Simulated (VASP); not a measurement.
# LiCl (P4_2/mnm) in VASP: notebook

Runs on LiCl. Level: PBE. Tasks: relaxation of shape and atoms at fixed volume.

All numbers are computed with VASP 6.6.1; they aren't measurements. Logs are shortened: lines on timing, memory, paths and dates and some standing lists are left out, and cuts for length are marked.

## (1) The cell of the first run

Symmetry: P4_2/mnm, No. 136, tetragonal system. The conventional cell has a = 6.511 Å, b = 6.511 Å, c = 3.877 Å, α = 90.00°, β = 90.00°, γ = 90.00°. Within 3.2 Å of Li (site symmetry m2m) lie 4 Cl at 2.32 to 2.36 Å and 1 Li at 3.13 Å. Cl (site symmetry m2m) has 4 Li at 2.32 to 2.36 Å within 3.1 Å.

## (2) Relaxation of shape and atoms at fixed volume, PBE (20.54 Å³/atom)

File INCAR:

```
ALGO = Normal ; EDIFF = 1E-7
EDIFFG = -0.01 ; ENCUT = 600
GGA = PE ; IBRION = 2
ISIF = 4 ; ISMEAR = 0
LASPH = T ; LCHARG = F
LREAL = F ; LWAVE = F
NELM = 100 ; NSW = 50
PREC = Accurate ; SIGMA = 0.02
```

File KPOINTS:

```
k-points
0
Gamma
  4 4 6
```

File POSCAR:

```
LiCl
1.0
    6.5110947822      0.0000000000      0.0000000000
    0.0000000000      6.5110947822      0.0000000000
    0.0000000000      0.0000000000      3.8766168776
Li Cl
4 4
Direct
    0.6701463386      0.6701463386      0.0000000000
    0.8298536614      0.1701463386      0.5000000000
    0.3298536614      0.3298536614      0.0000000000
    0.1701463386      0.8298536614      0.5000000000
    0.8085862076      0.8085862076      0.5000000000
    0.6914137924      0.3085862076      0.0000000000
    0.1914137924      0.1914137924      0.5000000000
    0.3085862076      0.6914137924      0.0000000000
```

Potentials or basis: VASP PAW PBE potentials, release 64 (Li_sv, Cl).

On the command line:

```sh
cat potpaw_PBE.64/Li_sv/POTCAR potpaw_PBE.64/Cl/POTCAR > POTCAR
mpirun -np 1 vasp_std > vasp.out
```

OUTCAR:

```text
EDIFF = 1E-7
   EDIFFG = -0.01
   ENCUT = 600
   GGA = PE
   IBRION = 2
   ISIF = 4
   ISMEAR = 0
   LASPH = T
   LREAL = F
   NELM = 100
   NSW = 50
   PREC = Accurate

 ion  position               nearest neighbor table
   1  0.670  0.670  0.000-   5 2.32   5 2.32   8 2.36   6 2.36
   2  0.830  0.170  0.500-   6 2.32   6 2.32   7 2.36   5 2.36
   3  0.330  0.330  0.000-   7 2.32   7 2.32   8 2.36   6 2.36
   4  0.170  0.830  0.500-   8 2.32   8 2.32   5 2.36   7 2.36
   5  0.809  0.809  0.500-   1 2.32   1 2.32   4 2.36   2 2.36
   6  0.691  0.309  0.000-   2 2.32   2 2.32   3 2.36   1 2.36
   7  0.191  0.191  0.500-   3 2.32   3 2.32   4 2.36   2 2.36
   8  0.309  0.691  0.000-   4 2.32   4 2.32   1 2.36   3 2.36

  LATTYP: Found a simple tetragonal cell.
 ALAT       =     6.5110947822
 C/A-ratio  =     0.5953863378

  Lattice vectors:

 A1 = (   6.5110947822,   0.0000000000,   0.0000000000)
 A2 = (   0.0000000000,   6.5110947822,   0.0000000000)
 A3 = (   0.0000000000,   0.0000000000,   3.8766168776)

Analysis of symmetry for initial positions (statically):
=====================================================================
 Subroutine PRICEL returns:
 Original cell was already a primitive cell.

 Routine SETGRP: Setting up the symmetry group for a
 simple tetragonal supercell.

 Subroutine GETGRP returns: Found 16 space group operations
 (whereof  8 operations were pure point group operations)
 out of a pool of 16 trial point group operations.

The static configuration has the point symmetry D_2h.
 The point group associated with its full space group is D_4h.

Analysis of symmetry for dynamics (positions and initial velocities):
=====================================================================
 Subroutine PRICEL returns:
 Original cell was already a primitive cell.

 Routine SETGRP: Setting up the symmetry group for a
 simple tetragonal supercell.

 Subroutine GETGRP returns: Found 16 space group operations
 (whereof  8 operations were pure point group operations)
 out of a pool of 16 trial point group operations.

The dynamic configuration has the point symmetry D_2h.
 The point group associated with its full space group is D_4h.

 Subroutine INISYM returns: Found 16 space group operations
 (whereof  8 operations are pure point group operations),
 and found     1 'primitive' translations

[... 93 lines left out ...]
   NGX,Y,Z   is equivalent  to a cutoff of  13.79, 13.79, 13.72 a.u.
   NGXF,Y,Z  is equivalent  to a cutoff of  27.58, 27.58, 27.45 a.u.
 SYSTEM =  unknown system
   PREC   = accura    normal or accurate (medium, high low for compatibility)
   ISTART =      0    job   : 0-new  1-cont  2-samecut
   ICHARG =      2    charge: 1-file 2-atom 10-const
   ISPIN  =      1    spin polarized calculation?
   LNONCOLLINEAR =      F non collinear calculations
   LSORBIT =      F    spin-orbit coupling
   LASPH  =      T    aspherical Exc in radial PAW
   ENCUT  =  600.0 eV  44.10 Ry    6.64 a.u.  13.00 13.00  7.74*2*pi/ulx,y,z
   NELM   =    100;   NELMIN=  2; NELMDL= -5     # of ELM steps
   EDIFF  = 0.1E-06   stopping-criterion for ELM
   LREAL  =      F    real-space projection
   EDIFFG = -.1E-01   stopping-criterion for IOM
   NSW    =     50    number of steps for IOM
   IBRION =      2    ionic relax: 0-MD 1-quasi-New 2-CG
   NFREE  =      1    steps in history (QN), initial steepest desc. (CG)
   ISIF   =      4    stress and relaxation
   ISYM   =      2    0-nonsym 1-usesym 2-fastsym
   POTIM  = 0.5000    time-step for ionic-motion
   TEBEG  =    0.0;   TEEND  =   0.0 temperature during run
   PSTRESS=    0.0 pullay stress
   NELECT =      40.0000    total number of electrons
   NUPDOWN=      -1.0000    fix difference up-down
   EMIN   =  10.00;   EMAX   =-10.00  energy-range for DOS
   EFERMI =   0.00;   METHOD = LEGACY
   ISMEAR =     0;   SIGMA  =   0.02  broadening in eV -4-tet -1-fermi 0-gaus
   EFERMI_NEDOS =   21; number of points for ismear=-14 and -15
   IALGO  =     38    algorithm
   IMIX   =      4    mixing-type and parameters
     AMIX     =   0.40;   BMIX     =  1.00
     AMIX_MAG =   1.60;   BMIX_MAG =  1.00
  volume/ion in A,a.u.               =      20.54       138.63
  Fermi-wavevector in a.u.,A,eV,Ry     =   1.022134  1.931553 14.214796  1.044758
  Thomas-Fermi vector in A             =   2.155797
   LORBIT       =      0    0 simple, 1 ext, 2 COOP (PROOUT), +10 PAW based schemes
   GGA     = PE    functional components
   LHFCALC =     F    Hartree Fock is set to
   AEXX    =    0.0000 exact exchange contribution
   IVDW    =     0    specifies the selected vdW correction
   LEPSILON=     F    determine dielectric tensor
   LRPA    =     F    only Hartree local field effects (RPA)
 conjugate gradient relaxation of ions
 non-spin polarized calculation
 Gauss-broadening in eV      SIGMA  =   0.02
  energy-cutoff  :      600.00
  volume of cell :      164.35
 maximum number of plane-waves:      5508
 NGX is ok and might be reduce to    54

--------------------------------------- Ionic step        1  -------------------------------------------

 number of electron      40.0000008 magnetization

 Free energy of the ion-electron system (eV)
  ---------------------------------------------------
  ext. energy  EPLUGINS =         0.00000000
  ---------------------------------------------------
  free energy    TOTEN  =       -29.64381562 eV

  energy without entropy =      -29.64381562  energy(sigma->0) =      -29.64381562

------------------------ aborting loop because EDIFF is reached ----------------------------------------

  FORCE on cell =-STRESS in cart. coord.  units (eV):
  Direction    XX          YY          ZZ          XY          YZ          ZX
  --------------------------------------------------------------------------------------
  -------------------------------------------------------------------------------------
  Total        1.5062032      1.5062032      1.7342527      0.0000000      0.0000000      0.0000000
  in kB       14.6836232     14.6836232     16.9068249      0.0000000      0.0000000      0.0000000
  external PRESSURE =      15.4246904 kB  Pullay stress =       0.0000000 kB
[... 281 lines left out ...]
--------------------------------------- Ionic step        8  -------------------------------------------

 number of electron      40.0000025 magnetization

 Free energy of the ion-electron system (eV)
  ---------------------------------------------------
  ext. energy  EPLUGINS =         0.00000000
  ---------------------------------------------------
  free energy    TOTEN  =       -29.64647039 eV

  energy without entropy =      -29.64647039  energy(sigma->0) =      -29.64647039

 E-fermi :  -1.0626     XC(G=0):  -7.6624

 val. band max:       -1.1667703904   @ k =   0.0000   0.0000   0.0000
 cond. band min:       4.9053636318   @ k =   0.0000   0.0000   0.0000
 fundamental gap:      6.0721340222
 Fermi energy:        -1.0625872161

 k-point     1 :       0.0000    0.0000    0.0000
  band No.  band energies     occupation
      1     -43.9954      2.00000
      2     -43.9935      2.00000
      3     -43.9916      2.00000
      4     -43.9916      2.00000
      5     -13.9875      2.00000
      6     -13.6565      2.00000
[... 696 lines left out ...]
  FREE ENERGIE OF THE ION-ELECTRON SYSTEM (eV)
  ---------------------------------------------------
  free  energy   TOTEN  =       -29.6464703909 eV

  energy  without entropy=      -29.6464703909  energy(sigma->0) =      -29.64647039

 reached required accuracy - stopping structural energy minimisation
```

Wall time 14 min (1 thread of Intel Xeon 8259CL, shared host); peak memory 0.31 GiB.

Results:

```yaml
Free_energy: -29.6465 eV
Energy_gained_by_relaxing: 0.3 meV/atom
Ionic_steps: 8
Pressure_after_relaxing: 1.4 GPa
Largest_force_after_relaxing: 0.003 eV/Å
Band_gap_on_the_k_mesh: 6.07 eV
```

Forces on the atoms (eV/Å):
```
Li   0.001  0.001  0.000
Li  -0.001  0.001  0.000
Li  -0.001 -0.001  0.000
Li   0.001 -0.001  0.000
Cl  -0.002 -0.002  0.000
Cl   0.002 -0.002  0.000
Cl   0.002  0.002  0.000
Cl  -0.002  0.002  0.000
```

The path:
```csv
step,energy change (eV),largest force (eV/Å),pressure (GPa),volume (Å³)
1,0.0000,0.0180,1.54,164.35
2,-0.0003,0.0190,1.54,164.35
3,-0.0010,0.0221,1.52,164.35
4,-0.0019,0.0278,1.49,164.35
5,-0.0017,0.0400,1.42,164.35
6,-0.0021,0.0332,1.46,164.35
7,-0.0025,0.0196,1.45,164.35
8,-0.0027,0.0031,1.43,164.35
```

Final structure:
```
CELL_PARAMETERS angstrom
6.46138 0.00000 0.00000
0.00000 6.46138 0.00000
0.00000 0.00000 3.93650
ATOMIC_POSITIONS crystal
Li 0.67130 0.67130 0.00000
Li 0.82870 0.17130 0.50000
Li 0.32870 0.32870 0.00000
Li 0.17130 0.82870 0.50000
Cl 0.80641 0.80641 0.50000
Cl 0.69359 0.30641 0.00000
Cl 0.19359 0.19359 0.50000
Cl 0.30641 0.69359 0.00000
```

Levels at points of the mesh, in eV from the valence-band top:
```
           k point  band 18  band 19  band 20  band 21  band 22  band 23
(0.00, 0.00, 0.00)    -0.01    -0.01     0.00     6.07     8.13     8.29
(0.50, 0.00, 0.00)    -0.36    -0.18    -0.18     7.28     7.28     8.08
(0.50, 0.50, 0.00)    -0.55    -0.42    -0.42     7.46     7.46     7.70
(0.00, 0.00, 0.50)    -0.68    -0.60    -0.60     8.18     8.18     9.23
(0.50, 0.00, 0.50)    -0.60    -0.34    -0.34     8.14     8.14     8.36
(0.50, 0.50, 0.50)    -0.57    -0.38    -0.38     7.30     7.30     7.77
```

Caveat: the cutoff is under 1.25 times the usual one of these potentials, so pressure, stress and relaxed cells hold a basis-set (Pulay) error.

## (3) Relaxation of shape and atoms at fixed volume, PBE (21.20 Å³/atom)

This run uses another cell than the first one, of 21.20 Å³/atom.

File INCAR:

```
PREC = Accurate
ENCUT = 600
EDIFF = 1E-6
ISMEAR = 0
SIGMA = 0.02
LREAL = F
LASPH = T
NELM = 80
ALGO = Normal
ISIF = 4
LWAVE = F
LCHARG = F
GGA = PE
IBRION = 2
NSW = 50
EDIFFG = -0.01
```

File KPOINTS:

```
Automatic mesh
0
Gamma
  4 4 6
```

File POSCAR:

```
LiCl
1.0
    6.5859301084      0.0000000000      0.0000000000
    0.0000000000      6.5859301084      0.0000000000
    0.0000000000      0.0000000000      3.9099442283
Li Cl
4 4
Direct
    0.6709042070      0.6709042070      0.0000000000
    0.8290957930      0.1709042070      0.5000000000
    0.3290957930      0.3290957930      0.0000000000
    0.1709042070      0.8290957930      0.5000000000
    0.8097929963      0.8097929963      0.5000000000
    0.6902070037      0.3097929963      0.0000000000
    0.1902070037      0.1902070037      0.5000000000
    0.3097929963      0.6902070037      0.0000000000
```

Potentials or basis: VASP PAW PBE potentials, release 64 (Li_sv, Cl).

On the command line:

```sh
cat potpaw_PBE.64/Li_sv/POTCAR potpaw_PBE.64/Cl/POTCAR > POTCAR
mpirun -np 1 vasp_std > vasp.out
```

OUTCAR:

```text
PREC = Accurate
   ENCUT = 600
   EDIFF = 1E-6
   ISMEAR = 0
   LREAL = F
   LASPH = T
   NELM = 80
   ISIF = 4
   GGA = PE
   IBRION = 2
   NSW = 50
   EDIFFG = -0.01

 ion  position               nearest neighbor table
   1  0.671  0.671  0.000-   5 2.34   5 2.34   8 2.38   6 2.38
   2  0.829  0.171  0.500-   6 2.34   6 2.34   7 2.38   5 2.38
   3  0.329  0.329  0.000-   7 2.34   7 2.34   8 2.38   6 2.38
   4  0.171  0.829  0.500-   8 2.34   8 2.34   5 2.38   7 2.38
   5  0.810  0.810  0.500-   1 2.34   1 2.34   4 2.38   2 2.38
   6  0.690  0.310  0.000-   2 2.34   2 2.34   3 2.38   1 2.38
   7  0.190  0.190  0.500-   3 2.34   3 2.34   4 2.38   2 2.38
   8  0.310  0.690  0.000-   4 2.34   4 2.34   1 2.38   3 2.38

  LATTYP: Found a simple tetragonal cell.
 ALAT       =     6.5859301084
 C/A-ratio  =     0.5936814032

  Lattice vectors:

 A1 = (   6.5859301084,   0.0000000000,   0.0000000000)
 A2 = (   0.0000000000,   6.5859301084,   0.0000000000)
 A3 = (   0.0000000000,   0.0000000000,   3.9099442283)

Analysis of symmetry for initial positions (statically):
=====================================================================
 Subroutine PRICEL returns:
 Original cell was already a primitive cell.

 Routine SETGRP: Setting up the symmetry group for a
 simple tetragonal supercell.

 Subroutine GETGRP returns: Found 16 space group operations
 (whereof  8 operations were pure point group operations)
 out of a pool of 16 trial point group operations.

The static configuration has the point symmetry D_2h.
 The point group associated with its full space group is D_4h.

Analysis of symmetry for dynamics (positions and initial velocities):
=====================================================================
 Subroutine PRICEL returns:
 Original cell was already a primitive cell.

 Routine SETGRP: Setting up the symmetry group for a
 simple tetragonal supercell.

 Subroutine GETGRP returns: Found 16 space group operations
[... 122 lines left out ...]
   ISYM   =      2    0-nonsym 1-usesym 2-fastsym
   POTIM  = 0.5000    time-step for ionic-motion
   TEBEG  =    0.0;   TEEND  =   0.0 temperature during run
   PSTRESS=    0.0 pullay stress
   NELECT =      40.0000    total number of electrons
   NUPDOWN=      -1.0000    fix difference up-down
   EMIN   =  10.00;   EMAX   =-10.00  energy-range for DOS
   EFERMI =   0.00;   METHOD = LEGACY
   ISMEAR =     0;   SIGMA  =   0.02  broadening in eV -4-tet -1-fermi 0-gaus
   EFERMI_NEDOS =   21; number of points for ismear=-14 and -15
   IALGO  =     38    algorithm
   IMIX   =      4    mixing-type and parameters
     AMIX     =   0.40;   BMIX     =  1.00
     AMIX_MAG =   1.60;   BMIX_MAG =  1.00
  volume/ion in A,a.u.               =      21.20       143.06
  Fermi-wavevector in a.u.,A,eV,Ry     =   1.011486  1.911431 13.920175  1.023104
  Thomas-Fermi vector in A             =   2.144538
   LORBIT       =      0    0 simple, 1 ext, 2 COOP (PROOUT), +10 PAW based schemes
   GGA     = PE    functional components
   LHFCALC =     F    Hartree Fock is set to
   AEXX    =    0.0000 exact exchange contribution
   IVDW    =     0    specifies the selected vdW correction
   LEPSILON=     F    determine dielectric tensor
   LRPA    =     F    only Hartree local field effects (RPA)
 conjugate gradient relaxation of ions
 non-spin polarized calculation
 Gauss-broadening in eV      SIGMA  =   0.02
  energy-cutoff  :      600.00
  volume of cell :      169.59
 maximum number of plane-waves:      5688
 NGX is ok and might be reduce to    54

--------------------------------------- Ionic step        1  -------------------------------------------

 number of electron      40.0000011 magnetization

 Free energy of the ion-electron system (eV)
  ---------------------------------------------------
  ext. energy  EPLUGINS =         0.00000000
  ---------------------------------------------------
  free energy    TOTEN  =       -29.68172644 eV

  energy without entropy =      -29.68172644  energy(sigma->0) =      -29.68172644

------------------------ aborting loop because EDIFF is reached ----------------------------------------

  FORCE on cell =-STRESS in cart. coord.  units (eV):
  Direction    XX          YY          ZZ          XY          YZ          ZX
  --------------------------------------------------------------------------------------
  -------------------------------------------------------------------------------------
  Total        0.7062057      0.7062057      0.8033465     -0.0000000      0.0000000      0.0000000
  in kB        6.6717078      6.6717078      7.5894214     -0.0000000      0.0000000      0.0000000
  external PRESSURE =       6.9776123 kB  Pullay stress =       0.0000000 kB
[... 113 lines left out ...]
--------------------------------------- Ionic step        4  -------------------------------------------

 number of electron      40.0000013 magnetization

 Free energy of the ion-electron system (eV)
  ---------------------------------------------------
  ext. energy  EPLUGINS =         0.00000000
  ---------------------------------------------------
  free energy    TOTEN  =       -29.68244342 eV

  energy without entropy =      -29.68244342  energy(sigma->0) =      -29.68244342

 E-fermi :  -1.2490     XC(G=0):  -7.5341

 val. band max:       -1.3635466034   @ k =   0.0000   0.0000   0.0000
 cond. band min:       4.6314299047   @ k =   0.0000   0.0000   0.0000
 fundamental gap:      5.9949765081
 Fermi energy:        -1.2489513652

 k-point     1 :       0.0000    0.0000    0.0000
  band No.  band energies     occupation
      1     -44.2332      2.00000
      2     -44.2316      2.00000
      3     -44.2300      2.00000
      4     -44.2300      2.00000
      5     -14.1046      2.00000
      6     -13.8012      2.00000
[... 696 lines left out ...]
  FREE ENERGIE OF THE ION-ELECTRON SYSTEM (eV)
  ---------------------------------------------------
  free  energy   TOTEN  =       -29.6824434220 eV

  energy  without entropy=      -29.6824434220  energy(sigma->0) =      -29.68244342

 reached required accuracy - stopping structural energy minimisation
```

OSZICAR:

```text
N       E                     dE             d eps       ncg     rms          rms(c)
DAV:   1     0.349116442062E+03    0.34912E+03   -0.19076E+04  1200   0.169E+03
DAV:   2     0.117021427850E+02   -0.33741E+03   -0.32946E+03  1683   0.366E+02
[... 27 lines left out ...]
       N       E                     dE             d eps       ncg     rms          rms(c)
DAV:   1    -0.296822613577E+02   -0.17198E-03   -0.30062E-01  1200   0.309E+00    0.272E-01
DAV:   2    -0.296827642148E+02   -0.50286E-03   -0.12858E-02  1401   0.707E-01    0.140E-01
DAV:   3    -0.296825541193E+02    0.21010E-03   -0.31290E-04  1798   0.112E-01    0.924E-02
DAV:   4    -0.296824429416E+02    0.11118E-03   -0.46558E-04  1473   0.119E-01    0.164E-02
DAV:   5    -0.296824428897E+02    0.51897E-07   -0.38223E-05  1400   0.374E-02    0.140E-02
DAV:   6    -0.296824434220E+02   -0.53223E-06   -0.25685E-06  1223   0.908E-03
   4 F= -.29682443E+02 E0= -.29682443E+02  d E =-.716987E-03
```

Run time: 8 min. Hardware: 1 thread of Intel Xeon 8259CL, shared host; peak memory 0.31 GiB.

What came out:

```
Free energy                  : -29.6824 eV
Energy gained by relaxing    : 0.1 meV/atom
Ionic steps                  : 4
Pressure after relaxing      : 0.7 GPa
Largest force after relaxing : 0.004 eV/Å
Band gap on the k mesh       : 5.99 eV
```

Forces on the atoms (eV/Å):
```
Li  -0.003 -0.003  0.000
Li   0.003 -0.003  0.000
Li   0.003  0.003  0.000
Li  -0.003  0.003  0.000
Cl  -0.001 -0.001  0.000
Cl   0.001 -0.001  0.000
Cl   0.001  0.001  0.000
Cl  -0.001  0.001  0.000
```

The path:
```tsv
step	energy change (eV)	largest force (eV/Å)	pressure (GPa)	volume (Å³)
1	0.0000	0.0184	0.70	169.59
2	-0.0001	0.0161	0.69	169.59
3	-0.0004	0.0110	0.68	169.59
4	-0.0007	0.0037	0.66	169.59
```

Final structure:
```
Li Cl
1.0
     6.57310    0.00000    0.00000
     0.00000    6.57310    0.00000
     0.00000    0.00000    3.92523
Li Cl
4 4
Direct
  0.67100 0.67100 0.00000
  0.82900 0.17100 0.50000
  0.32900 0.32900 0.00000
  0.17100 0.82900 0.50000
  0.80884 0.80884 0.50000
  0.69116 0.30884 0.00000
  0.19116 0.19116 0.50000
  0.30884 0.69116 0.00000
```

Caveat: the cutoff is under 1.25 times the usual one of these potentials, so pressure, stress and relaxed cells hold a basis-set (Pulay) error. A k mesh can miss the band edges.
